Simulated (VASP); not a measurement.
# Re (I4/mmm) in VASP: single point with r2SCAN

Aim: the single point of Re with r2SCAN.

All numbers are computed with VASP 6.6.1; they aren't measurements. Logs are shortened: lines on timing, memory, paths and dates and some standing lists are left out, and cuts for length are marked.

### Step 1. The cell of the first run

The structure is tetragonal, space group I4/mmm (No. 139). The conventional cell has a = 3.034 Å, b = 3.034 Å, c = 3.347 Å, α = 90.00°, β = 90.00°, γ = 90.00°. Within 3.6 Å of Re (site symmetry 4/mmm) lie 14 Re at 2.72 to 3.35 Å.

### Step 2. Single point, r2SCAN

Contents of POSCAR:

```
Re
1.0
    0.0000000000      2.1455348132      1.6735171543
    2.1455348132      0.0000000000      1.6735171543
    2.1455348132      2.1455348132      0.0000000000
Re
1
Direct
    0.0000000000      0.0000000000      0.0000000000
```

Contents of INCAR.step1:

```
PREC = Accurate
ENCUT = 610
ISMEAR = 0
SIGMA = 0.15
LREAL = F
LASPH = T
NELM = 120
NBANDS = 14
GGA = PE
ALGO = Normal
EDIFF = 1E-5
LWAVE = T
LCHARG = F
GGA_COMPAT = F
```

Contents of INCAR.step2:

```
PREC = Accurate
ENCUT = 610
EDIFF = 1E-6
ISMEAR = 0
SIGMA = 0.15
LREAL = F
LASPH = T
NELM = 120
ALGO = Normal
ISIF = 2
LWAVE = F
LCHARG = F
METAGGA = R2SCAN
LMIXTAU = T
NBANDS = 14
ISTART = 1
GGA_COMPAT = F
```

Contents of KPOINTS:

```
Automatic mesh
0
Gamma
  22 22 22
```

Potentials or basis: VASP PAW PBE potentials, release 64 (Re_sv_GW).

Started as:

```sh
> cat potpaw_PBE.64/Re_sv_GW/POTCAR > POTCAR
> cp INCAR.step1 INCAR
> mpirun -np 1 vasp_std > vasp.out
> cp INCAR.step2 INCAR
> mpirun -np 1 vasp_std > vasp.out
```

OUTCAR:

```text
PREC = Accurate
   ENCUT = 610
   EDIFF = 1E-6
   ISMEAR = 0
   LREAL = F
   LASPH = T
   NELM = 120
   ISIF = 2
   METAGGA = R2SCAN
   ISTART = 1

 ion  position               nearest neighbor table
   1  0.000  0.000  0.000-

  LATTYP: Found a body centered tetragonal cell.
 ALAT       =     3.0342444314
 C/A-ratio  =     1.1030865787

  Lattice vectors:

 A1 = (   0.0000000000,  -2.1455348132,  -1.6735171543)
 A2 = (   0.0000000000,   2.1455348132,  -1.6735171543)
 A3 = (   2.1455348132,   0.0000000000,   1.6735171543)

Analysis of symmetry for initial positions (statically):
=====================================================================
 Subroutine PRICEL returns:
 Original cell was already a primitive cell.

 Routine SETGRP: Setting up the symmetry group for a
 body centered tetragonal supercell.

 Subroutine GETGRP returns: Found 16 space group operations
 (whereof 16 operations were pure point group operations)
 out of a pool of 16 trial point group operations.

The static configuration has the point symmetry D_4h.

Analysis of symmetry for dynamics (positions and initial velocities):
=====================================================================
 Subroutine PRICEL returns:
 Original cell was already a primitive cell.

 Routine SETGRP: Setting up the symmetry group for a
 body centered tetragonal supercell.

 Subroutine GETGRP returns: Found 16 space group operations
 (whereof 16 operations were pure point group operations)
 out of a pool of 16 trial point group operations.

The dynamic configuration has the point symmetry D_4h.

 Subroutine INISYM returns: Found 16 space group operations
 (whereof 16 operations are pure point group operations),
 and found     1 'primitive' translations

----------------------------------------------------------------------------------------

                                     Primitive cell

  volume of cell :      15.4075

  direct lattice vectors                    reciprocal lattice vectors
     0.000000000  2.145534813  1.673517154    -0.233042129  0.233042129  0.298771960
     2.145534813  0.000000000  1.673517154     0.233042129 -0.233042129  0.298771960
     2.145534813  2.145534813  0.000000000     0.233042129  0.233042129 -0.298771960

  length of vectors
     2.721025413  2.721025413  3.034244431     0.444839242  0.444839242  0.444839242

  position of ions in fractional coordinates (direct lattice)
     0.000000000  0.000000000  0.000000000

  ion indices of the primitive-cell ions
   primitive index   ion index
                 1           1

----------------------------------------------------------------------------------------

 KPOINTS: Automatic mesh

Automatic generation of k-mesh.
 Grid dimensions read from file:
 generate k-points for:   22   22   22

 Generating k-lattice:

  Cartesian coordinates                     Fractional coordinates (reciprocal lattice)
    -0.010592824  0.010592824  0.013580544     0.045454545  0.000000000  0.000000000
     0.010592824 -0.010592824  0.013580544     0.000000000  0.045454545  0.000000000
     0.010592824  0.010592824 -0.013580544    -0.000000000 -0.000000000  0.045454545

  Length of vectors
     0.020219966  0.020219966  0.020219966

  Shift w.r.t. Gamma in fractional coordinates (k-lattice)
     0.000000000  0.000000000  0.000000000

 Subroutine IBZKPT returns following result:
 ===========================================

 Found    834 irreducible k-points:

 Following reciprocal coordinates:
            Coordinates               Weight
  0.000000  0.000000  0.000000      1.000000
  0.045455 -0.000000  0.000000      8.000000
  0.090909 -0.000000  0.000000      8.000000
  0.136364  0.000000  0.000000      8.000000
  0.181818  0.000000  0.000000      8.000000
  0.227273 -0.000000  0.000000      8.000000
[... 16 lines left out ...]
  0.500000  0.045455  0.000000      8.000000
 -0.454545  0.045455  0.000000      8.000000
 [... further k-points ...]
   k-points           NKPTS =    834   k-points in BZ     NKDIM =    834   number of bands    NBANDS=     14
   number of dos      NEDOS =    301   number of ions     NIONS =      1
   total plane-waves  NPLWV =  13824
   dimension x,y,z NGX =    24 NGY =   24 NGZ =   24
   dimension x,y,z NGXF=    48 NGYF=   48 NGZF=   48
   ions per type =               1
   NGX,Y,Z   is equivalent  to a cutoff of  14.66, 14.66, 13.15 a.u.
   NGXF,Y,Z  is equivalent  to a cutoff of  29.33, 29.33, 26.30 a.u.
 SYSTEM =  unknown system
   PREC   = accura    normal or accurate (medium, high low for compatibility)
   ISTART =      1    job   : 0-new  1-cont  2-samecut
   ICHARG =      0    charge: 1-file 2-atom 10-const
   ISPIN  =      1    spin polarized calculation?
   LNONCOLLINEAR =      F non collinear calculations
   LSORBIT =      F    spin-orbit coupling
   LASPH  =      T    aspherical Exc in radial PAW
   ENCUT  =  610.0 eV  44.83 Ry    6.70 a.u.   5.48  5.48  6.11*2*pi/ulx,y,z
   NELM   =    120;   NELMIN=  2; NELMDL=  0     # of ELM steps
   EDIFF  = 0.1E-05   stopping-criterion for ELM
   LREAL  =      F    real-space projection
   EDIFFG = 0.1E-04   stopping-criterion for IOM
   NSW    =      0    number of steps for IOM
   IBRION =     -1    ionic relax: 0-MD 1-quasi-New 2-CG
   NFREE  =      0    steps in history (QN), initial steepest desc. (CG)
   ISIF   =      2    stress and relaxation
   ISYM   =      2    0-nonsym 1-usesym 2-fastsym
   POTIM  = 0.5000    time-step for ionic-motion
   TEBEG  =    0.0;   TEEND  =   0.0 temperature during run
   PSTRESS=    0.0 pullay stress
   NELECT =      15.0000    total number of electrons
   NUPDOWN=      -1.0000    fix difference up-down
   EMIN   =  10.00;   EMAX   =-10.00  energy-range for DOS
   EFERMI =   0.00;   METHOD = LEGACY
   ISMEAR =     0;   SIGMA  =   0.15  broadening in eV -4-tet -1-fermi 0-gaus
   EFERMI_NEDOS =   21; number of points for ismear=-14 and -15
   IALGO  =     38    algorithm
   IMIX   =      4    mixing-type and parameters
     AMIX     =   0.40;   BMIX     =  1.00
     AMIX_MAG =   1.60;   BMIX_MAG =  1.00
  volume/ion in A,a.u.               =      15.41       103.97
  Fermi-wavevector in a.u.,A,eV,Ry     =   1.622538  3.066152 35.819090  2.632629
  Thomas-Fermi vector in A             =   2.716135
   LORBIT       =      0    0 simple, 1 ext, 2 COOP (PROOUT), +10 PAW based schemes
   METAGGA = R2SCAN    functional components
   LHFCALC =     F    Hartree Fock is set to
   AEXX    =    0.0000 exact exchange contribution
   IVDW    =     0    specifies the selected vdW correction
   LEPSILON=     F    determine dielectric tensor
   LRPA    =     F    only Hartree local field effects (RPA)
 non-spin polarized calculation
 Gauss-broadening in eV      SIGMA  =   0.15
  energy-cutoff  :      610.00
  volume of cell :       15.41
 maximum number of plane-waves:       547
 NGX is ok and might be reduce to    24

 number of electron      15.0000001 magnetization

 Free energy of the ion-electron system (eV)
  ---------------------------------------------------
  ext. energy  EPLUGINS =         0.00000000
  ---------------------------------------------------
  free energy    TOTEN  =       -53.80970902 eV

  energy without entropy =      -53.79468934  energy(sigma->0) =      -53.80219918

 E-fermi :  12.8716     XC(G=0): -15.2815

 val. band max:       12.8706047021   @ k =   0.4091  -0.0000   0.1818
 cond. band min:      12.8719138182   @ k =   0.5000   0.3182   0.0000
 fundamental gap:      0.0013091160
 Fermi energy:        12.8716014048

 k-point     1 :       0.0000    0.0000    0.0000
  band No.  band energies     occupation
      1     -69.9130      2.00000
      2     -30.4693      2.00000
      3     -30.4174      2.00000
      4     -30.4174      2.00000
      5       2.0248      2.00000
      6      10.0156      2.00000
      7      10.0156      2.00000
      8      11.2280      2.00000
      9      13.0682      0.06380
     10      14.5594      0.00000
     11      27.1162      0.00000
     12      29.0357      0.00000
     13      29.0357      0.00000
     14      39.1137      0.00000

 k-point     2 :       0.0455   -0.0000    0.0000
  band No.  band energies     occupation
      1     -69.9108      2.00000
      2     -30.4838      2.00000
      3     -30.4276      2.00000
      4     -30.4241      2.00000
      5       2.1245      2.00000
      6      10.0112      2.00000
      7      10.0447      2.00000
      8      11.2369      2.00000
      9      13.0197      0.16269
     10      14.5178      0.00000
     11      27.2896      0.00000
     12      29.1250      0.00000
     13      29.1984      0.00000
     14      37.6134      0.00000

 k-point     3 :       0.0909   -0.0000    0.0000
  band No.  band energies     occupation
      1     -69.9042      2.00000
      2     -30.5436      2.00000
      3     -30.4440      2.00000
      4     -30.4384      2.00000
      5       2.4167      2.00000
      6       9.9885      2.00000
      7      10.0842      2.00000
      8      11.3169      2.00000
      9      12.8969      0.81119
     10      14.4158      0.00000
     11      27.7449      0.00000
     12      29.3410      0.00000
     13      29.6777      0.00000
     14      36.2655      0.00000
[... 324 lines left out ...]
 k-point    23 :       0.5000    0.0455    0.0000
  band No.  band energies     occupation
      1     -69.7996      2.00000
      2     -31.5635      2.00000
      3     -30.7524      2.00000
      4     -30.4623      2.00000
      5       5.5966      2.00000
      6       8.6778      2.00000
      7      11.9579      2.00000
      8      12.8378      1.25017
      9      15.2737      0.00000
     10      17.1164      0.00000
     11      22.6061      0.00000
     12      25.4437      0.00000
     13      30.5067      0.00000
     14      34.8354      0.00000

 k-point    24 :      -0.4545    0.0455    0.0000
  band No.  band energies     occupation
      1     -69.8015      2.00000
      2     -31.5451      2.00000
      3     -30.7452      2.00000
      4     -30.4655      2.00000
      5       5.6010      2.00000
      6       8.7023      2.00000
      7      11.6793      2.00000
      8      12.9814      0.30062
      9      15.2219      0.00000
     10      16.8598      0.00000
     11      22.8782      0.00000
     12      25.5103      0.00000
     13      30.8975      0.00000
     14      34.9002      0.00000

 [... further k-points ...]

------------------------ aborting loop because EDIFF is reached ----------------------------------------

  FORCE on cell =-STRESS in cart. coord.  units (eV):
  Direction    XX          YY          ZZ          XY          YZ          ZX
  --------------------------------------------------------------------------------------
  -------------------------------------------------------------------------------------
  Total       -1.4513002     -1.4513002     -1.1100274      0.0000000      0.0000000     -0.0000000
  in kB     -150.9164368   -150.9164368   -115.4284781      0.0000000      0.0000000     -0.0000000
  external PRESSURE =    -139.0871172 kB  Pullay stress =       0.0000000 kB

 VOLUME and BASIS-vectors are now :
 -----------------------------------------------------------------------------
  energy-cutoff  :      610.00
  volume of cell :       15.41
      direct lattice vectors                 reciprocal lattice vectors
     0.000000000  2.145534813  1.673517154    -0.233042129  0.233042129  0.298771960
     2.145534813  0.000000000  1.673517154     0.233042129 -0.233042129  0.298771960
     2.145534813  2.145534813  0.000000000     0.233042129  0.233042129 -0.298771960

 POSITION                                       TOTAL-FORCE (eV/Angst)
 -----------------------------------------------------------------------------------
      0.00000      0.00000      0.00000         0.000000      0.000000      0.000000
 -----------------------------------------------------------------------------------
    total drift:                                0.000000      0.000000     -0.000000

  FREE ENERGIE OF THE ION-ELECTRON SYSTEM (eV)
  ---------------------------------------------------
  free  energy   TOTEN  =       -53.8097090215 eV

  energy  without entropy=      -53.7946893371  energy(sigma->0) =      -53.80219918
```

Wall time 4.3 min (1 thread of Intel Xeon 6975P-C (Granite Rapids), shared host); peak memory 0.36 GiB.

Results:

- Free energy: -53.8097 eV
- Pressure: -13.9 GPa
- Band gap on the k mesh: zero (an odd number of electrons rules out a gap without spin polarisation)

Stress tensor (GPa, compression positive):
```
-15.09   0.00   0.00
  0.00 -15.09   0.00
  0.00   0.00 -11.54
```

Caveat: the cell stands under tension; the PAW data sets were made with another functional, which shifts forces and pressure a little; spin-orbit coupling is left out, which moves the levels of the heavy elements.
